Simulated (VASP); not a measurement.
Set up this calculation in VASP 6.6.1, as the native input.

```
Task                   : single point
Functional             : PBE
Potentials or basis    : VASP PAW PBE potentials, release 64 (Ga_d, N, Cu)
Cutoff                 : 520 eV
k mesh                 : 1 × 1 × 1, shifted
Occupations            : fermi-dirac, width 0.01 eV
Spin                   : collinear spin
Fixed moment           : 1 μB
Dipole correction      : no
Further INCAR settings : LREAL = Auto; ALGO = Normal; EDIFF = 1e-06; NBANDS = 176
```

The structure of Ga16CuN16 (a cell with a defect) lies in POSCAR:

```
Ga16CuN16
1.0
    6.4372426900      0.0000000000      0.0000000000
   -3.2186213500      5.5748157000      0.0000000000
    0.0000000000      0.0000000000     10.4870679900
Ga N Cu
16 16 1
Direct
    0.3354677560      0.1655591951      0.2509255211
    0.1710286214      0.3352300956      0.5004533207
    0.3372218340      0.1644945859      0.7483426261
    0.1854044176      0.3494214167      1.0039871020
    0.3293724199      0.6640427593      0.2599547369
    0.1698105079      0.8364834375      0.5007961239
    0.3469393724      0.6679856699      0.7466088718
    0.1779137592      0.8251377709      1.0053933101
    0.8382839547      0.1731074267      0.2554790340
    0.6662493327      0.3341236913      0.4969799953
    0.8422022138      0.1729364793      0.7398887856
    0.6635070833      0.3312387529      1.0043355312
    0.8345703787      0.6680891711      0.2536540244
    0.6712207670      0.8360579526      0.4988704188
    0.8422222693      0.6527466011      0.7426843239
    0.5975185091      0.8913175372      1.0348397674
    0.3341506532      0.1672184428      0.4381372376
    0.1699653197      0.3364412567      0.1913866680
    0.3352443640      0.1679860018      0.9362327020
    0.1767985204      0.3356701101      0.6857539216
    0.3352068955      0.6680046840      0.4439043405
    0.1639567319      0.8306274591      0.1946061570
    0.3393620636      0.6607770011      0.9314856173
    0.1771646493      0.8329339031      0.6866366278
    0.8384660273      0.1712047629      0.4415553522
    0.6699104116      0.3397050417      0.1941434920
    0.8614857184      0.2034366804      0.9288512298
    0.6651985324      0.3258766025      0.6829136616
    0.8373192494      0.6681672006      0.4413009436
    0.6653888467      0.8335766149      0.2062402000
    0.8569673048      0.6376250250      0.9301809628
    0.6782755382      0.8329591954      0.6859837284
   -0.0960783199     -0.0617094840     -0.0807661399
```

One way to write it, as run:

INCAR

```
SYSTEM = Ga16CuN16
  PREC = Accurate
  ENCUT = 520
  EDIFF = 1E-6
  ISMEAR = -1
  SIGMA = 0.01
  LREAL = Auto
  LASPH = .TRUE.
  NELM = 150
  ALGO = Normal
  ISIF = 2
  LWAVE = .FALSE.
  LCHARG = .FALSE.
  ISPIN = 2
  MAGMOM = 0 0 0 0 0 0 0 0.02 0 0 0 0 0.01 0 0 0.08 0 0 0.06 0.02 0 0.07 0.14 0 0 0.03 0.08 0 0.01 0.07 -0.01 0 0
  LORBIT = 11
  NUPDOWN = 1.0
  LMAXMIX = 4
  GGA = PE
  NBANDS = 176
```

KPOINTS

```
Automatic mesh
0
Gamma
  1 1 1
  0.25 0.25 0.25
```

Potentials or basis: VASP PAW PBE potentials, release 64 (Ga_d, N, Cu).

Run with:

```sh
$ cat potpaw_PBE.64/Ga_d/POTCAR potpaw_PBE.64/N/POTCAR potpaw_PBE.64/Cu/POTCAR > POTCAR
$ mpirun -np 1 vasp_std > vasp.out
```

Results of the run:

```yaml
Pressure: 7.4 GPa
Largest_force: 0.355 eV/Å
Net_moment: 1.00 μB per cell
Site_moments: Ga -0.00, +0.00, +0.01, +0.02, +0.03, +0.23 (each value once); N +0.00, +0.05, +0.01, +0.03, +0.09, +0.04, +0.06, -0.01 (each value once); Cu +0.00 μB
Valence_electrons_inside_the_program's_atomic_spheres: Ga 11.82, 11.87, 11.83, 11.88, 11.85, 11.84, 11.86, 11.93 (each value once); N 3.73, 3.71, 3.74, 3.72, 3.75 (each value once); Cu 10.40
```

Caveat: the k points lie up to 0.56 Å⁻¹ apart; the total moment is fixed, so each spin has its own Fermi level and the state may be an excited one.

It took 38 min on 1 thread of Intel(R) Xeon(R) Platinum 8259CL CPU @ 2.50GHz (Skylake/Cascade Lake), on a shared host, peak memory 0.9 GiB.
